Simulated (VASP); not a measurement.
The system is Cr.

```xyz
1
Lattice="2.3070 0.0000 0.0000 0.0000 2.3070 0.0000 0.0000 0.0000 2.3070" Properties=species:S:1:pos:R:3 pbc="T T T"
Cr    0.0000    0.0000    0.0000
```

Base run:

| Quantity | Value |
| --- | --- |
| Program | VASP 6.6.1 |
| Functional | PBEsol |
| Potentials or basis | VASP PAW PBE potentials, release 64 (Cr_pv) |
| Cutoff | 520 eV |
| k mesh | 15 × 15 × 15 |
| Occupations | fermi-dirac, width 0.1 eV |
| Spin | no spin polarisation |

Its results: band gap on the k mesh zero (band 6 reaches 11.10 eV, above the bottom of band 7 at 9.31 eV); pressure 0.5 GPa.

Problem. The run is repeated on the same cell with these changes: k mesh from 15 × 15 × 15 to 13 × 13 × 13. What comes out?

Solution. Band gap on the k mesh zero (band 6 reaches 11.12 eV, above the bottom of band 7 at 9.54 eV); pressure -0.2 GPa.

Caveats: the PAW data sets were made with another functional, which shifts forces and pressure a little; the run has no spin polarisation.

Of two timed runs behind this (PBEsol single point), the shorter took 5.6 s of wall time and the longer 6.8 s, on one MPI rank of Intel Xeon 6975P-C. Launch command: `mpirun -np 1 vasp_std > vasp.out`. The hosts were shared with other jobs, which can slow a run.
